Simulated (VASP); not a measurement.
Write the native input for VASP 6.6.1 that does the following.

| Quantity | Value |
| --- | --- |
| Task | single point |
| Functional | PBE |
| Dispersion | D3(BJ) |
| Potentials or basis | VASP PAW PBE potentials, release 64 (In_d, As) |
| Cutoff | 400 eV |
| k mesh | 6 × 6 × 1 |
| Occupations | gaussian, width 0.05 eV |
| Spin | no spin polarisation |
| Dipole correction | yes |
| Further INCAR settings | ALGO = Normal; EDIFF = 1e-06; NBANDS = 26; NELMDL = -8 |

The structure of InAs lies in POSCAR:

```
InAs
1.0
    4.3353547912      0.0000000000      0.0000000000
   -2.1676773956      3.7545273836      0.0000000000
    0.0000000000      0.0000000000     18.8390652132
In As
2 2
Direct
    0.3333333333      0.6666666667      0.2744049425
    0.2222222222      1.4444444444      0.5403168946
    0.6666666667      0.3333333333      0.2388653550
    0.5555555556      1.1111111111      0.5047773071
```

One way to write it, as run:

INCAR

```
SYSTEM = InAs
PREC = Accurate
ENCUT = 400
EDIFF = 1E-6
ISMEAR = 0
SIGMA = 0.05
LREAL = .FALSE.
LASPH = .TRUE.
NELM = 120
ALGO = Normal
ISIF = 2
LWAVE = .FALSE.
LCHARG = .FALSE.
LDIPOL = .TRUE.
IDIPOL = 3
DIPOL = 0.5 0.5 0.390
GGA = PE
IVDW = 12
NBANDS = 26
GGA_COMPAT = .FALSE.
NELMDL = -8
```

KPOINTS

```
regular mesh
0
G
  6 6 1
  0 0 0
```

Potentials or basis: VASP PAW PBE potentials, release 64 (In_d, As).

Command:

```bash
$ cat potpaw_PBE.64/In_d/POTCAR potpaw_PBE.64/As/POTCAR > POTCAR
$ mpirun -np 1 vasp_std > vasp.out
```

Results of the run:

```
Largest force              : 0.107 eV/Å
Band gap on the k mesh     : 0.10 eV, direct
Dispersion energy per atom : -0.168 eV
```

Caveat: spin-orbit coupling is left out, which moves the levels of the heavy elements.

It took 63 s on 1 thread of AMD EPYC 9R45 96-Core Processor (Zen 5), with other jobs on the host, peak memory 0.3 GiB.
